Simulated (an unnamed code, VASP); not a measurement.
GaAs: VASP beside the unnamed code

```
CELL_PARAMETERS angstrom
3.33634 0.00000 0.00000
0.00000 3.33634 0.00000
0.00000 0.00000 4.37299
ATOMIC_POSITIONS crystal
Ga 0.50000 0.50000 0.50000
As 0.00000 0.00000 0.00000
```

Alike in both runs: task relaxation of cell and atoms; functional r2SCAN; k mesh 6 × 6 × 4; occupations gaussian, width 0.1 eV; no spin polarisation.

```csv
,VASP,unnamed code
version,VASP 6.6.1,unnamed code
potentials or method,"VASP PAW PBE potentials, release 64 (Ga_d, As), cutoff 600 eV","scalar-relativistic, plane waves, PAW"
valence electrons in the cell,18,28
```

VASP gave:

- gap on the k mesh at the Fermi level, each at its own relaxed structure (eV): none
- relaxed volume (Å³/atom): 18.89
- relaxed length of the cell vector where the two differ most in proportion (Å): 3.148

Q: Which values does the unnamed code return?

A: gap on the k mesh at the Fermi level, each at its own relaxed structure (eV): none; relaxed volume (Å³/atom): 18.82; relaxed length of the cell vector where the two differ most in proportion (Å): 3.142.

VASP's potentials were made for PBE, not for r2SCAN. A gap of «none» marks a metal or a gap that the smearing closes. VASP's potentials hold 18 valence electrons a cell and the unnamed code's 28, so a difference there can come from the potentials and not from the codes.

Noted on VASP's run: the volume moved by over 15 %.

Run times:

|  | VASP | unnamed code |
| --- | --- | --- |
| wall time | not given | 30 s |
| run on | 1 core | 1 thread |
| processor | AMD EPYC 9R45 (Zen 5) | Arm Neoverse V2 |
| launch command | `mpirun -np 1 vasp_std > vasp.out` | `dft run input.yaml --threads 1 --pin off --max-ram 3072MiB --backend cpu --events-out ev --progress --plain --runs-dir out` |

Each time is that of a single run on a host shared with other jobs, which can slow it. The unnamed code's time covers its whole relaxation, of 7 steps. The unnamed code was a development build. These times show the scale of the cost.
